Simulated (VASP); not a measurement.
# CaNiW4 (F-43m) in VASP: a series of runs

The runs below take CaNiW4 through single point, with PBE.

All numbers are computed with VASP 6.6.1; they aren't measurements. Logs are shortened: lines on timing, memory, paths and dates and some standing lists are left out, and cuts for length are marked.

## 1. The cell of the first run

The structure is cubic, space group F-43m (No. 216). Conventional cell: a = 7.589 Å, b = 7.589 Å, c = 7.589 Å, α = 90.00°, β = 90.00°, γ = 90.00°. Within 4.1 Å of Ca (site symmetry -43m) lie 12 W at 3.15 Å and 4 Ni at 3.29 Å. Within 4.1 Å of Ni (site symmetry -43m) lie 12 W at 3.15 Å and 4 Ca at 3.29 Å. W (site symmetry 3m) has 6 W at 2.67 to 2.69 Å and 3 Ca at 3.15 Å and 3 Ni at 3.15 Å within 3.5 Å.

## 2. Single point, PBE

File INCAR:

```
SYSTEM = CaNiW4
ALGO     = Normal         ! electronic algorithm
EDIFF    = 1E-7           ! SCF threshold, eV
ENCUT    = 520            ! plane-wave cutoff, eV
GGA      = PE             ! functional
ISIF     = 2              ! what is computed and relaxed
ISMEAR   = 0              ! smearing method
LASPH    = .True.         ! aspherical terms in the spheres
LCHARG   = .False.        ! write CHGCAR
LREAL    = .False.        ! projectors in reciprocal space
LWAVE    = .False.        ! write WAVECAR
NBANDS   = 47             ! bands
NELM     = 60             ! most SCF steps
PREC     = Accurate       ! precision mode
SIGMA    = 0.1            ! smearing width, eV
```

File KPOINTS:

```
k-points
0
Gamma
  4 4 4
  0 0 0
```

File POSCAR:

```
CaNiW4
1.0
    0.0000000000      3.7943292841      3.7943292841
    3.7943292841      0.0000000000      3.7943292841
    3.7943292841      3.7943292841      0.0000000000
Ca Ni W
1 1 4
Direct
    0.0000000000      0.0000000000      0.0000000000
    0.2500000000      0.2500000000      0.2500000000
    0.6254639150      0.1236082549      0.6254639150
    0.6254639150      0.6254639150      0.1236082549
    0.6254639150      0.6254639150      0.6254639150
    0.1236082549      0.6254639150      0.6254639150
```

Potentials or basis: VASP PAW PBE potentials, release 64 (Ca_sv, Ni, W_sv).

Command:

```sh
cat potpaw_PBE.64/Ca_sv/POTCAR potpaw_PBE.64/Ni/POTCAR potpaw_PBE.64/W_sv/POTCAR > POTCAR
mpirun -np 1 vasp_std > vasp.out
```

OUTCAR:

```text
SYSTEM = CaNiW4
   EDIFF = 1E-7
   ENCUT = 520
   GGA = PE
   ISIF = 2
   ISMEAR = 0
   LASPH = .True.
   LREAL = .False.
   NELM = 60
   PREC = Accurate

 ion  position               nearest neighbor table
   1  0.000  0.000  0.000-   3 3.15   6 3.15   4 3.15   4 3.15   3 3.15   6 3.15   5 3.15   5 3.15
                             5 3.15   3 3.15   4 3.15   6 3.15
   2  0.250  0.250  0.250-   4 3.15   3 3.15   6 3.15   5 3.15   5 3.15   5 3.15   4 3.15   3 3.15
                             6 3.15   3 3.15   4 3.15   6 3.15
   3  0.625  0.124  0.625-   4 2.67   5 2.67   6 2.67   4 2.69   5 2.69   6 2.69   1 3.15   1 3.15
                             1 3.15   2 3.15   2 3.15   2 3.15
   4  0.625  0.625  0.124-   3 2.67   5 2.67   6 2.67   5 2.69   3 2.69   6 2.69   1 3.15   1 3.15
                             1 3.15   2 3.15   2 3.15   2 3.15
   5  0.625  0.625  0.625-   3 2.67   4 2.67   6 2.67   4 2.69   3 2.69   6 2.69   1 3.15   1 3.15
                             1 3.15   2 3.15   2 3.15   2 3.15
   6  0.124  0.625  0.625-   3 2.67   4 2.67   5 2.67   5 2.69   4 2.69   3 2.69   1 3.15   1 3.15
                             1 3.15   2 3.15   2 3.15   2 3.15

  LATTYP: Found a face centered cubic cell.
 ALAT       =     7.5886585682

  Lattice vectors:

 A1 = (   0.0000000000,   3.7943292841,   3.7943292841)
 A2 = (   3.7943292841,   0.0000000000,   3.7943292841)
 A3 = (   3.7943292841,   3.7943292841,   0.0000000000)

Analysis of symmetry for initial positions (statically):
=====================================================================
 Subroutine PRICEL returns:
 Original cell was already a primitive cell.

 Routine SETGRP: Setting up the symmetry group for a
 face centered cubic supercell.

 Subroutine GETGRP returns: Found 24 space group operations
 (whereof 24 operations were pure point group operations)
 out of a pool of 48 trial point group operations.

The static configuration has the point symmetry T_d .

Analysis of symmetry for dynamics (positions and initial velocities):
=====================================================================
 Subroutine PRICEL returns:
 Original cell was already a primitive cell.

 Routine SETGRP: Setting up the symmetry group for a
 face centered cubic supercell.

 Subroutine GETGRP returns: Found 24 space group operations
 (whereof 24 operations were pure point group operations)
 out of a pool of 48 trial point group operations.

The dynamic configuration has the point symmetry T_d .

 Subroutine INISYM returns: Found 24 space group operations
 (whereof 24 operations are pure point group operations),
 and found     1 'primitive' translations

----------------------------------------------------------------------------------------

                                     Primitive cell

  volume of cell :     109.2534

  direct lattice vectors                    reciprocal lattice vectors
     0.000000000  3.794329284  3.794329284    -0.131775595  0.131775595  0.131775595
     3.794329284  0.000000000  3.794329284     0.131775595 -0.131775595  0.131775595
     3.794329284  3.794329284  0.000000000     0.131775595  0.131775595 -0.131775595

  length of vectors
     5.365991934  5.365991934  5.365991934     0.228242026  0.228242026  0.228242026

  position of ions in fractional coordinates (direct lattice)
     0.000000000  0.000000000  0.000000000
     0.250000000  0.250000000  0.250000000
     0.625463915  0.123608255  0.625463915
     0.625463915  0.625463915  0.123608255
     0.625463915  0.625463915  0.625463915
     0.123608255  0.625463915  0.625463915

  ion indices of the primitive-cell ions
   primitive index   ion index
                 1           1
                 2           2
                 3           3
                 4           4
                 5           5
                 6           6

----------------------------------------------------------------------------------------

 KPOINTS: k-points

Automatic generation of k-mesh.
 Grid dimensions read from file:
 generate k-points for:    4    4    4

 Generating k-lattice:

  Cartesian coordinates                     Fractional coordinates (reciprocal lattice)
    -0.032943899  0.032943899  0.032943899     0.250000000  0.000000000  0.000000000
     0.032943899 -0.032943899  0.032943899     0.000000000  0.250000000  0.000000000
     0.032943899  0.032943899 -0.032943899     0.000000000  0.000000000  0.250000000

  Length of vectors
     0.057060507  0.057060507  0.057060507

  Shift w.r.t. Gamma in fractional coordinates (k-lattice)
     0.000000000  0.000000000  0.000000000

 Subroutine IBZKPT returns following result:
 ===========================================

 Found      8 irreducible k-points:

 Following reciprocal coordinates:
            Coordinates               Weight
  0.000000  0.000000  0.000000      1.000000
  0.250000  0.000000  0.000000      8.000000
  0.500000  0.000000  0.000000      4.000000
  0.250000  0.250000  0.000000      6.000000
  0.500000  0.250000  0.000000     24.000000
 -0.250000  0.250000  0.000000     12.000000
  0.500000  0.500000  0.000000      3.000000
 -0.250000  0.500000  0.250000      6.000000
   k-points           NKPTS =      8   k-points in BZ     NKDIM =      8   number of bands    NBANDS=     47
   number of dos      NEDOS =    301   number of ions     NIONS =      6
   total plane-waves  NPLWV =  64000
   dimension x,y,z NGX =    40 NGY =   40 NGZ =   40
   dimension x,y,z NGXF=    80 NGYF=   80 NGZF=   80
   ions per type =               1   1   4
   NGX,Y,Z   is equivalent  to a cutoff of  12.39, 12.39, 12.39 a.u.
   NGXF,Y,Z  is equivalent  to a cutoff of  24.79, 24.79, 24.79 a.u.
 SYSTEM =  CaNiW4
   PREC   = accura    normal or accurate (medium, high low for compatibility)
   ISTART =      0    job   : 0-new  1-cont  2-samecut
   ICHARG =      2    charge: 1-file 2-atom 10-const
   ISPIN  =      1    spin polarized calculation?
   LNONCOLLINEAR =      F non collinear calculations
   LSORBIT =      F    spin-orbit coupling
   LASPH  =      T    aspherical Exc in radial PAW
   ENCUT  =  520.0 eV  38.22 Ry    6.18 a.u.   9.98  9.98  9.98*2*pi/ulx,y,z
   NELM   =     60;   NELMIN=  2; NELMDL= -5     # of ELM steps
   EDIFF  = 0.1E-06   stopping-criterion for ELM
   LREAL  =      F    real-space projection
   EDIFFG = 0.1E-05   stopping-criterion for IOM
   NSW    =      0    number of steps for IOM
   IBRION =     -1    ionic relax: 0-MD 1-quasi-New 2-CG
   NFREE  =      0    steps in history (QN), initial steepest desc. (CG)
   ISIF   =      2    stress and relaxation
   ISYM   =      2    0-nonsym 1-usesym 2-fastsym
   POTIM  = 0.5000    time-step for ionic-motion
   TEBEG  =    0.0;   TEEND  =   0.0 temperature during run
   PSTRESS=    0.0 pullay stress
   NELECT =      76.0000    total number of electrons
   NUPDOWN=      -1.0000    fix difference up-down
   EMIN   =  10.00;   EMAX   =-10.00  energy-range for DOS
   EFERMI =   0.00;   METHOD = LEGACY
   ISMEAR =     0;   SIGMA  =   0.10  broadening in eV -4-tet -1-fermi 0-gaus
   EFERMI_NEDOS =   21; number of points for ismear=-14 and -15
   IALGO  =     38    algorithm
   IMIX   =      4    mixing-type and parameters
     AMIX     =   0.40;   BMIX     =  1.00
     AMIX_MAG =   1.60;   BMIX_MAG =  1.00
  volume/ion in A,a.u.               =      18.21       122.88
  Fermi-wavevector in a.u.,A,eV,Ry     =   1.450555  2.741152 28.628171  2.104111
  Thomas-Fermi vector in A             =   2.568154
   LORBIT       =      0    0 simple, 1 ext, 2 COOP (PROOUT), +10 PAW based schemes
   GGA     = PE    functional components
   LHFCALC =     F    Hartree Fock is set to
   AEXX    =    0.0000 exact exchange contribution
   IVDW    =     0    specifies the selected vdW correction
   LEPSILON=     F    determine dielectric tensor
   LRPA    =     F    only Hartree local field effects (RPA)
 non-spin polarized calculation
 Gauss-broadening in eV      SIGMA  =   0.10
  energy-cutoff  :      520.00
  volume of cell :      109.25
 maximum number of plane-waves:      2954
   NGX = 19   NGY = 19   NGZ = 19

 number of electron      75.9999990 magnetization

 Free energy of the ion-electron system (eV)
  ---------------------------------------------------
  ext. energy  EPLUGINS =         0.00000000
  ---------------------------------------------------
  free energy    TOTEN  =       -54.85724064 eV

  energy without entropy =      -54.83382252  energy(sigma->0) =      -54.84553158

 E-fermi :   7.6747     XC(G=0): -12.0586

 val. band max:        7.6480460526   @ k =  -0.2500   0.5000   0.2500
 cond. band min:       7.6784667785   @ k =   0.2500   0.2500   0.0000
 fundamental gap:      0.0304207259
 Fermi energy:         7.6747193457

 k-point     1 :       0.0000    0.0000    0.0000
  band No.  band energies     occupation
      1     -66.0209      2.00000
      2     -65.8675      2.00000
      3     -65.8675      2.00000
      4     -65.8675      2.00000
      5     -31.5713      2.00000
      6     -31.2603      2.00000
[... 39 lines left out ...]
     46      10.3811      0.00000
     47      10.3811      0.00000

 k-point     2 :       0.2500    0.0000    0.0000
  band No.  band energies     occupation
      1     -66.0050      2.00000
      2     -65.8837      2.00000
      3     -65.8675      2.00000
      4     -65.8675      2.00000
      5     -31.5739      2.00000
      6     -31.1276      2.00000
[... 39 lines left out ...]
     46      10.6289      0.00000
     47      10.7674      0.00000

 k-point     3 :       0.5000    0.0000    0.0000
  band No.  band energies     occupation
      1     -65.9829      2.00000
      2     -65.9060      2.00000
      3     -65.8675      2.00000
      4     -65.8675      2.00000
      5     -31.5771      2.00000
      6     -30.9823      2.00000
[... 239 lines left out ...]
     46      10.2829      0.00000
     47      10.3162      0.00000

 k-point     8 :      -0.2500    0.5000    0.2500
  band No.  band energies     occupation
      1     -65.9481      2.00000
      2     -65.9411      2.00000
      3     -65.8675      2.00000
      4     -65.8675      2.00000
      5     -31.5800      2.00000
      6     -30.6663      2.00000
[... 39 lines left out ...]
     46      10.9925      0.00000
     47      11.0677      0.00000

------------------------ aborting loop because EDIFF is reached ----------------------------------------

  FORCE on cell =-STRESS in cart. coord.  units (eV):
  Direction    XX          YY          ZZ          XY          YZ          ZX
  --------------------------------------------------------------------------------------
  -------------------------------------------------------------------------------------
  Total        0.1696525      0.1696525      0.1696525      0.0000000      0.0000000      0.0000000
  in kB        2.4879158      2.4879158      2.4879158      0.0000000      0.0000000      0.0000000
  external PRESSURE =       2.4879158 kB  Pullay stress =       0.0000000 kB

 VOLUME and BASIS-vectors are now :
 -----------------------------------------------------------------------------
  energy-cutoff  :      520.00
  volume of cell :      109.25
      direct lattice vectors                 reciprocal lattice vectors
     0.000000000  3.794329284  3.794329284    -0.131775595  0.131775595  0.131775595
     3.794329284  0.000000000  3.794329284     0.131775595 -0.131775595  0.131775595
     3.794329284  3.794329284  0.000000000     0.131775595  0.131775595 -0.131775595

 POSITION                                       TOTAL-FORCE (eV/Angst)
 -----------------------------------------------------------------------------------
      0.00000      0.00000      0.00000        -0.000000     -0.000000      0.000000
      1.89716      1.89716      1.89716        -0.000000     -0.000000      0.000000
      2.84223      4.74643      2.84223        -0.000715      0.000715     -0.000715
      2.84223      2.84223      4.74643        -0.000715     -0.000715      0.000715
      4.74643      4.74643      4.74643         0.000715      0.000715      0.000715
      4.74643      2.84223      2.84223         0.000715     -0.000715     -0.000715
 -----------------------------------------------------------------------------------
    total drift:                                0.000000      0.000000      0.000000

  FREE ENERGIE OF THE ION-ELECTRON SYSTEM (eV)
  ---------------------------------------------------
  free  energy   TOTEN  =       -54.8572406415 eV

  energy  without entropy=      -54.8338225179  energy(sigma->0) =      -54.84553158
```

Wall time 2.4 min (1 thread of Oxide Virtual Turin-like, shared host); peak memory 0.22 GiB.

What came out:

| Item | Value |
| --- | --- |
| Free energy | -54.8572 eV |
| Pressure | 0.2 GPa |
| Band gap on the k mesh | zero (bands 38 and 39 overlap by 1.77 eV) |

Levels at points of the mesh, in eV from the Fermi level:
```tsv
k point	band 34	band 35	band 36	band 37	band 38	band 39	band 40	band 41	band 42	band 43
(0.00, 0.00, 0.00)	-1.24	-1.24	1.47	1.47	1.47	2.23	2.23	2.46	2.49	2.49
(0.50, 0.00, 0.00)	-1.19	-1.01	-1.01	-0.39	-0.14	-0.14	0.05	0.05	2.27	2.36
(0.50, 0.50, 0.00)	-1.44	-1.44	-0.73	-0.51	-0.30	-0.30	-0.20	0.51	0.60	0.60
```

Caveat: spin-orbit coupling is left out, which moves the levels of the heavy elements. Spin polarisation is off, so any magnetic state and its effect on volume and gap are missing.

(Part 1 of 2 ends here.)

The gap in the log of VASP goes by the Fermi energy; the results here count the filled bands.